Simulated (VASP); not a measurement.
# H13C3S2 in VASP: notebook

H13C3S2 is run at these levels: PBE+D3(BJ); tasks: single point.

Program: VASP 6.6.1. These are calculated values, not measurements. Logs are shortened: lines on timing, memory, paths and dates and some standing lists are left out, and cuts for length are marked.

## 1. The cell of the first run

The cell holds an amorphous packing of atoms, 36 atoms: a = 8.754 Å, b = 8.754 Å, c = 8.754 Å, α = 90.00°, β = 90.00°, γ = 90.00°.

## 2. Single point, PBE+D3(BJ)

INCAR reads:

```
PREC     = Accurate       # precision mode
ENCUT    = 520            # plane-wave cutoff, eV
EDIFF    = 1E-6           # SCF threshold, eV
ISMEAR   = -1             # smearing method
SIGMA    = 0.05           # smearing width, eV
LREAL    = Auto         
LASPH    = True           # aspherical terms in the spheres
NELM     = 60             # most SCF steps
ALGO     = Normal         # electronic algorithm
ISIF     = 2              # what is computed and relaxed
LWAVE    = False          # write WAVECAR
LCHARG   = True           # write CHGCAR
GGA      = PE             # functional
IVDW     = 12             # dispersion correction
LELF     = True           # ELF
LVHAR    = True         
NBANDS   = 61             # bands
```

KPOINTS reads:

```
regular mesh
0
Gamma
  1 1 1
```

POSCAR reads:

```
H13C3S2
1.0
    8.7538210000      0.0000000000      0.0000000000
    0.0000000000      8.7538210000      0.0000000000
    0.0000000000      0.0000000000      8.7538210000
C H S
6 26 4
Direct
    0.7352650000     -0.0225664878      0.1046226818
    0.6149228342      0.1004372061      0.1346155580
    0.4115279802      0.5481442940      0.9657656727
    0.5714348449      0.5350437675      0.8971687110
    0.6387547929      0.1610035461      0.6310469507
    0.7617059613      0.0552695197      0.5669523919
    0.7899094301     -0.0597925909      0.2114272139
    0.6848011785     -0.1241163275      0.0508518936
    0.8255260659      0.0199176039      0.0280939987
    0.5579716950      0.1353239667      0.0282709266
    0.5264772674      0.0584552106      0.2134585629
    0.6665456423      0.2029657050      0.1852365298
    0.3429766879      0.6354395794      0.9069624777
    0.3488378956      0.4397047418      0.9579309306
    0.4158475932      0.5797562822      1.0871515768
    0.6397778325      0.4485265838      0.9570422305
    0.5669530206      0.5026902976      0.7759819857
    0.6334723140      0.6440509902      0.9044892957
    0.5523657842      0.1882974319      0.5440958211
    0.5787649304      0.1083447712      0.7278336517
    0.6875174518      0.2695067311      0.6710937294
    0.8509388564      0.0317963354      0.6521648142
    0.7135123836     -0.0551377158      0.5316409167
    0.8173258250      0.1050532064      0.4658571880
    0.1973420007      0.1859736148      0.7435927769
    0.1621392433     -0.0331541689      0.7296033227
   -0.0564034751      0.4995473915      0.9812020196
    0.0211568159      0.2921724740      1.0073885733
    0.2647574704      0.1443026118      0.2593940034
    0.1085455355      0.0234021665      0.1574325050
    1.1388514074      0.4750597211      0.4848675744
    0.9936492294      0.3082715909      0.5060742527
    0.2229361931      0.0622974996      0.8349238949
   -0.0235393782      0.4068923224      1.1008890237
    0.1345018463      0.0727465335      0.3021726930
    1.0640971435      0.4063566942      0.6028113507
```

Potentials or basis: VASP PAW PBE potentials, release 64 (C, H, S).

The run is started by

```console
$ cat potpaw_PBE.64/C/POTCAR potpaw_PBE.64/H/POTCAR potpaw_PBE.64/S/POTCAR > POTCAR
$ mpirun -np 1 vasp_gam > vasp.out
```

OUTCAR:

```text
PREC = Accurate
   ENCUT = 520
   EDIFF = 1E-6
   ISMEAR = -1
   LREAL = Auto
   LASPH = True
   NELM = 60
   ISIF = 2
   GGA = PE
   IVDW = 12
 IVDW          = 12

 ion  position               nearest neighbor table
   1  0.735  0.977  0.105-   8 1.10   7 1.10   9 1.10   2 1.53
   2  0.615  0.100  0.135-  12 1.10  10 1.10  11 1.10   1 1.53
   3  0.412  0.548  0.966-  14 1.10  15 1.10  13 1.10   4 1.53
   4  0.571  0.535  0.897-  16 1.10  17 1.10  18 1.10   3 1.53
   5  0.639  0.161  0.631-  20 1.10  21 1.10  19 1.10   6 1.53
   6  0.762  0.055  0.567-  23 1.10  22 1.10  24 1.10   5 1.53
   7  0.790  0.940  0.211-   1 1.10
   8  0.685  0.876  0.051-   1 1.10
   9  0.826  0.020  0.028-   1 1.10
  10  0.558  0.135  0.028-   2 1.10
  11  0.526  0.058  0.213-   2 1.10
  12  0.667  0.203  0.185-   2 1.10
[... 18 lines left out ...]
  31  0.139  0.475  0.485-  36 1.36
  32  0.994  0.308  0.506-  36 1.35
  33  0.223  0.062  0.835-  26 1.35  25 1.36
  34  0.976  0.407  0.101-  28 1.35  27 1.36
  35  0.135  0.073  0.302-  29 1.35  30 1.36
  36  0.064  0.406  0.603-  32 1.35  31 1.36

  LATTYP: Found a simple cubic cell.
 ALAT       =     8.7538210000

  Lattice vectors:

 A1 = (   8.7538210000,   0.0000000000,   0.0000000000)
 A2 = (   0.0000000000,   8.7538210000,   0.0000000000)
 A3 = (   0.0000000000,   0.0000000000,   8.7538210000)

Analysis of symmetry for initial positions (statically):
=====================================================================
 Subroutine PRICEL returns:
 Original cell was already a primitive cell.

 Routine SETGRP: Setting up the symmetry group for a
 simple cubic supercell.

 Subroutine GETGRP returns: Found  1 space group operations
 (whereof  1 operations were pure point group operations)
 out of a pool of 48 trial point group operations.

The static configuration has the point symmetry C_1 .

Analysis of symmetry for dynamics (positions and initial velocities):
=====================================================================
 Subroutine PRICEL returns:
 Original cell was already a primitive cell.

 Routine SETGRP: Setting up the symmetry group for a
 simple cubic supercell.

 Subroutine GETGRP returns: Found  1 space group operations
 (whereof  1 operations were pure point group operations)
 out of a pool of 48 trial point group operations.

The dynamic configuration has the point symmetry C_1 .

 Subroutine INISYM returns: Found  1 space group operations
 (whereof  1 operations are pure point group operations),
 and found     1 'primitive' translations

----------------------------------------------------------------------------------------

                                     Primitive cell

  volume of cell :     670.7999

  direct lattice vectors                    reciprocal lattice vectors
     8.753821000  0.000000000  0.000000000     0.114235829  0.000000000  0.000000000
     0.000000000  8.753821000  0.000000000     0.000000000  0.114235829  0.000000000
     0.000000000  0.000000000  8.753821000     0.000000000  0.000000000  0.114235829

  length of vectors
     8.753821000  8.753821000  8.753821000     0.114235829  0.114235829  0.114235829

  position of ions in fractional coordinates (direct lattice)
     0.735265000  0.977433512  0.104622682
     0.614922834  0.100437206  0.134615558
     0.411527980  0.548144294  0.965765673
     0.571434845  0.535043767  0.897168711
     0.638754793  0.161003546  0.631046951
     0.761705961  0.055269520  0.566952392
[... 28 lines left out ...]
     0.134501846  0.072746534  0.302172693
     0.064097143  0.406356694  0.602811351

  ion indices of the primitive-cell ions
   primitive index   ion index
                 1           1
                 2           2
                 3           3
                 4           4
                 5           5
                 6           6
[... 28 lines left out ...]
                35          35
                36          36

----------------------------------------------------------------------------------------

 KPOINTS: regular mesh

Automatic generation of k-mesh.
 Grid dimensions read from file:
 generate k-points for:    1    1    1

 Generating k-lattice:

  Cartesian coordinates                     Fractional coordinates (reciprocal lattice)
     0.114235829  0.000000000  0.000000000     1.000000000  0.000000000  0.000000000
     0.000000000  0.114235829  0.000000000     0.000000000  1.000000000  0.000000000
     0.000000000  0.000000000  0.114235829     0.000000000  0.000000000  1.000000000

  Length of vectors
     0.114235829  0.114235829  0.114235829

  Shift w.r.t. Gamma in fractional coordinates (k-lattice)
     0.000000000  0.000000000  0.000000000

 Subroutine IBZKPT returns following result:
 ===========================================

 Found      1 irreducible k-points:

 Following reciprocal coordinates:
            Coordinates               Weight
  0.000000  0.000000  0.000000      1.000000
   k-points           NKPTS =      1   k-points in BZ     NKDIM =      1   number of bands    NBANDS=     61
   number of dos      NEDOS =    301   number of ions     NIONS =     36
   total plane-waves  NPLWV = 343000
   dimension x,y,z NGX =    70 NGY =   70 NGZ =   70
   dimension x,y,z NGXF=   140 NGYF=  140 NGZF=  140
   ions per type =               6  26   4
   NGX,Y,Z   is equivalent  to a cutoff of  13.29, 13.29, 13.29 a.u.
   NGXF,Y,Z  is equivalent  to a cutoff of  26.59, 26.59, 26.59 a.u.
 SYSTEM =  unknown system
   PREC   = accura    normal or accurate (medium, high low for compatibility)
   ISTART =      0    job   : 0-new  1-cont  2-samecut
   ICHARG =      2    charge: 1-file 2-atom 10-const
   ISPIN  =      1    spin polarized calculation?
   LNONCOLLINEAR =      F non collinear calculations
   LSORBIT =      F    spin-orbit coupling
   LASPH  =      T    aspherical Exc in radial PAW
   ENCUT  =  520.0 eV  38.22 Ry    6.18 a.u.  16.28 16.28 16.28*2*pi/ulx,y,z
   NELM   =     60;   NELMIN=  2; NELMDL= -5     # of ELM steps
   EDIFF  = 0.1E-05   stopping-criterion for ELM
   LREAL  =      T    real-space projection
   EDIFFG = 0.1E-04   stopping-criterion for IOM
   NSW    =      0    number of steps for IOM
   IBRION =     -1    ionic relax: 0-MD 1-quasi-New 2-CG
   NFREE  =      0    steps in history (QN), initial steepest desc. (CG)
   ISIF   =      2    stress and relaxation
   ISYM   =      2    0-nonsym 1-usesym 2-fastsym
   POTIM  = 0.5000    time-step for ionic-motion
   TEBEG  =    0.0;   TEEND  =   0.0 temperature during run
   PSTRESS=    0.0 pullay stress
   NELECT =      74.0000    total number of electrons
   NUPDOWN=      -1.0000    fix difference up-down
   EMIN   =  10.00;   EMAX   =-10.00  energy-range for DOS
   EFERMI =   0.00;   METHOD = LEGACY
   ISMEAR =    -1;   SIGMA  =   0.05  broadening in eV -4-tet -1-fermi 0-gaus
   EFERMI_NEDOS =   21; number of points for ismear=-14 and -15
   IALGO  =     38    algorithm
   IMIX   =      4    mixing-type and parameters
     AMIX     =   0.40;   BMIX     =  1.00
     AMIX_MAG =   1.60;   BMIX_MAG =  1.00
  volume/ion in A,a.u.               =      18.63       125.74
  Fermi-wavevector in a.u.,A,eV,Ry     =   0.785153  1.483724  8.387523  0.616466
  Thomas-Fermi vector in A             =   1.889431
   LORBIT       =      0    0 simple, 1 ext, 2 COOP (PROOUT), +10 PAW based schemes
   GGA     = PE    functional components
   LHFCALC =     F    Hartree Fock is set to
   AEXX    =    0.0000 exact exchange contribution
   IVDW    =    12    specifies the selected vdW correction
   LEPSILON=     F    determine dielectric tensor
   LRPA    =     F    only Hartree local field effects (RPA)
 non-spin polarized calculation
  energy-cutoff  :      520.00
  volume of cell :      670.80
 maximum number of plane-waves:      8971
 NGX is ok and might be reduce to    70
   NGX = 33   NGY = 33   NGZ = 33

 number of electron      74.0000003 magnetization

 Free energy of the ion-electron system (eV)
  ---------------------------------------------------
  ext. energy  EPLUGINS =         0.00000000
  ---------------------------------------------------
  free energy    TOTEN  =      -166.66919905 eV

  energy without entropy =     -166.66919905  energy(sigma->0) =     -166.66919905

 E-fermi :  -2.5480     XC(G=0):  -5.0953

 val. band max:       -3.7959782646   @ k =   0.0000   0.0000   0.0000
 cond. band min:       0.5511406586   @ k =   0.0000   0.0000   0.0000
 fundamental gap:      4.3471189232
 Fermi energy:        -2.5479592589

 k-point     1 :       0.0000    0.0000    0.0000
  band No.  band energies     occupation
      1     -16.3830      2.00000
      2     -16.2179      2.00000
      3     -16.1660      2.00000
      4     -16.1125      2.00000
      5     -16.1048      2.00000
      6     -16.0832      2.00000
[... 41 lines left out ...]
     48       2.8095      0.00000
     49       2.9888      0.00000
 [bands above 49 left out]

------------------------ aborting loop because EDIFF is reached ----------------------------------------

 Edisp (eV)   -1.17716

 E8    (eV) :    -0.2943

  FORCE on cell =-STRESS in cart. coord.  units (eV):
  Direction    XX          YY          ZZ          XY          YZ          ZX
  --------------------------------------------------------------------------------------
  -------------------------------------------------------------------------------------
  Total      -1.27964    -1.59425    -1.69530    -0.12230     0.12167     0.00201
  in kB      -3.05637    -3.80780    -4.04914    -0.29212     0.29059     0.00481
  external pressure =       -3.64 kB  Pullay stress =        0.00 kB

 VOLUME and BASIS-vectors are now :
 -----------------------------------------------------------------------------
  energy-cutoff  :      520.00
  volume of cell :      670.80
      direct lattice vectors                 reciprocal lattice vectors
     8.753821000  0.000000000  0.000000000     0.114235829  0.000000000  0.000000000
     0.000000000  8.753821000  0.000000000     0.000000000  0.114235829  0.000000000
     0.000000000  0.000000000  8.753821000     0.000000000  0.000000000  0.114235829

 POSITION                                       TOTAL-FORCE (eV/Angst)
 -----------------------------------------------------------------------------------
      6.43638      8.55628      0.91585         0.007152      0.039376     -0.003741
      5.38292      0.87921      1.17840         0.000994     -0.031222      0.001645
      3.60244      4.79836      8.45414        -0.000057     -0.010397      0.011935
      5.00224      4.68368      7.85365        -0.001927      0.003816      0.002320
      5.59155      1.40940      5.52407        -0.004967      0.000246      0.002365
      6.66784      0.48382      4.96300         0.004650     -0.001026     -0.015882
[... 28 lines left out ...]
      1.17741      0.63681      2.64517         0.048135     -0.029700     -0.206760
      0.56109      3.55717      5.27690         0.098836      0.096446     -0.305040
 -----------------------------------------------------------------------------------
    total drift:                                0.012356     -0.010986      0.003981

  FREE ENERGIE OF THE ION-ELECTRON SYSTEM (eV)
  ---------------------------------------------------
  free  energy   TOTEN  =      -167.8463592994 eV

  energy  without entropy=     -167.8463592994  energy(sigma->0) =     -167.84635930
```

It took 1.8 min on 1 thread of Intel Xeon Platinum 8259CL at 2.50GHz (Skylake/Cascade Lake), shared host; peak memory 0.63 GiB.

What came out:

| Property | Result |
| --- | --- |
| Free energy | -167.8464 eV |
| Pressure | -0.4 GPa |
| Largest force | 0.335 eV/Å |
| Band gap on the k mesh | 4.35 eV |
| Dispersion energy per atom | -0.033 eV |

Forces on the atoms (eV/Å):
```
C    0.007  0.039 -0.004
C    0.001 -0.031  0.002
C    0.000 -0.010  0.012
C   -0.002  0.004  0.002
C   -0.005  0.000  0.002
C    0.005 -0.001 -0.016
H   -0.004  0.005 -0.014
H   -0.014 -0.023 -0.015
H   -0.014  0.002  0.003
H   -0.005 -0.004  0.009
H    0.005 -0.002 -0.004
H    0.007  0.019  0.009
H   -0.014  0.011 -0.009
H   -0.009 -0.014 -0.003
H    0.000  0.003  0.017
H    0.010 -0.014  0.007
H   -0.003 -0.004 -0.020
H    0.009  0.016  0.003
H   -0.008  0.003 -0.001
H    0.000  0.002  0.015
H    0.006  0.013  0.002
H    0.013 -0.003  0.007
H   -0.002 -0.015 -0.003
H    0.002  0.005 -0.005
H    0.029 -0.074  0.067
H    0.038  0.058  0.091
H    0.029 -0.097  0.101
H   -0.023  0.058  0.039
H   -0.086 -0.049  0.026
H    0.033  0.079  0.178
H   -0.132 -0.151  0.246
H    0.054  0.050  0.056
S   -0.064  0.035 -0.127
S   -0.009  0.026 -0.164
S    0.048 -0.030 -0.207
S    0.099  0.096 -0.305
```

Caveat: the k points lie up to 0.72 Å⁻¹ apart.

## 3. Single point, PBE+D3(BJ)

INCAR reads:

```
ALGO = Normal
EDIFF = 1E-6
ENCUT = 520
GGA = PE
ISIF = 2
ISMEAR = -1
IVDW = 12
LASPH = T
LCHARG = F
LREAL = Auto
LWAVE = F
NBANDS = 61
NELM = 80
PREC = Accurate
SIGMA = 0.05
```

KPOINTS reads:

```
k-points
0
Gamma
  1 1 1
```

POSCAR reads:

```
H13C3S2
1.0
    8.7538210000      0.0000000000      0.0000000000
    0.0000000000      8.7538210000      0.0000000000
    0.0000000000      0.0000000000      8.7538210000
C H S
6 26 4
Direct
    0.7052577383     -0.0208023445      0.1191365462
    0.6136177562      0.1215012279      0.1600900909
    0.3840837047      0.4961833238      0.9856381573
    0.5512678406      0.4738045249      0.9358656066
    0.7050978081      0.1693431931      0.6701187973
    0.7159730591      0.0310150276      0.5662441578
    0.7909917281     -0.0671935147      0.2007808933
    0.6273489028     -0.1199133498      0.0923710914
    0.7622842642     -0.0048207520      0.0072539751
    0.5452247653      0.1657790352      0.0659140734
    0.5253477310      0.1006646126      0.2388442715
    0.6834729657      0.2207378926      0.1991701681
    0.3182724435      0.5721844210      0.9109507722
    0.3235844096      0.3826329097      0.9856952752
    0.3582892545      0.5261016875      1.1014275937
    0.5993839719      0.3717233880      0.9873973891
    0.5430885553      0.4762948660      0.8075787705
    0.6368647474      0.5662670050      0.9696908356
    0.5885315681      0.1745409233      0.7195143698
    0.7879416314      0.1575997499      0.7671621341
    0.7343536040      0.2797064276      0.6174446565
    0.8262449049      0.0080307788      0.5100172827
    0.6879395866     -0.0774404686      0.6285141083
    0.6294165713      0.0317804077      0.4725479308
    0.1885576596      0.1766885569      0.7553387258
    0.1412868735     -0.0315405124      0.7851542772
   -0.1457877651      0.4816411028      1.0223992471
    0.0514632410      0.4509802062      0.9179191578
    0.1709767655      0.2337493536      0.2406491976
   -0.0030386731      0.0971004548      0.1984047880
    1.1722081135      0.4786481241      0.5618232312
    1.0574239524      0.3323234505      0.4313659144
    0.2202923729      0.0789255343      0.8643311304
    0.0015993016      0.4398764837      1.0627473420
    0.1115855579      0.1056567184      0.3021309209
    1.0673167752      0.3687189857      0.5811747807
```

Potentials or basis: VASP PAW PBE potentials, release 64 (C, H, S).

The run is started by

```console
$ cat potpaw_PBE.64/C/POTCAR potpaw_PBE.64/H/POTCAR potpaw_PBE.64/S/POTCAR > POTCAR
$ mpirun -np 1 vasp_gam > vasp.out
```

Wall time 1.8 min (1 thread of Intel Xeon Platinum 8259CL at 2.50GHz (Skylake/Cascade Lake), shared host); peak memory 0.63 GiB.

It converged, with:

```yaml
Free_energy: -166.9187 eV
Pressure: -0.3 GPa
Largest_force: 1.900 eV/Å
Band_gap_on_the_k_mesh: 4.08 eV
Dispersion_energy_per_atom: -0.034 eV
```

Forces on the atoms (eV/Å):
```
C   -0.349 -0.995 -1.109
C    1.007  0.722 -0.507
C   -0.463 -1.211 -0.123
C   -0.040  1.419 -0.388
C    0.382 -0.191  0.826
C   -0.710 -1.174 -0.566
H   -0.418  0.566 -0.025
H    0.263  0.587  0.391
H    0.227  0.136  0.315
H    0.211 -0.172 -0.718
H   -0.867 -0.430  1.635
H   -0.136 -0.558  0.014
H    0.123  0.118 -0.022
H    0.381  0.351 -0.590
H    0.421  0.810  0.983
H    0.022 -0.471 -0.444
H    0.736 -0.559  0.796
H   -1.098 -0.314 -0.224
H    0.346  0.166 -0.105
H   -0.457  0.040 -0.331
H   -0.197 -0.136 -0.220
H    0.097  0.396  0.185
H    0.190  0.581 -0.034
H    0.342  0.271  0.322
H   -0.173  0.872 -0.857
H    0.342  0.348  0.412
H    0.713 -0.202  0.168
H   -0.067 -0.004 -0.070
H   -0.037 -0.124 -0.177
H    0.251  0.097 -0.039
H    0.139  0.159 -0.123
H    0.042  0.000  0.105
S   -0.090 -1.314  0.439
S   -0.820  0.344 -0.212
S   -0.088 -0.377 -0.133
S   -0.224  0.249  0.429
```

Stress tensor (GPa, compression positive):
```
-1.21 -0.32 -0.67
-0.32 -0.31 -0.03
-0.67 -0.03  0.60
```

Levels at points of the mesh, in eV from the valence-band top:
```csv
k point,band 33,band 34,band 35,band 36,band 37,band 38,band 39,band 40,band 41,band 42
"(0.00, 0.00, 0.00)",-1.73,-0.64,-0.50,-0.28,0.00,4.08,4.60,4.97,5.32,5.46
```

Caveat: the k points lie up to 0.72 Å⁻¹ apart.
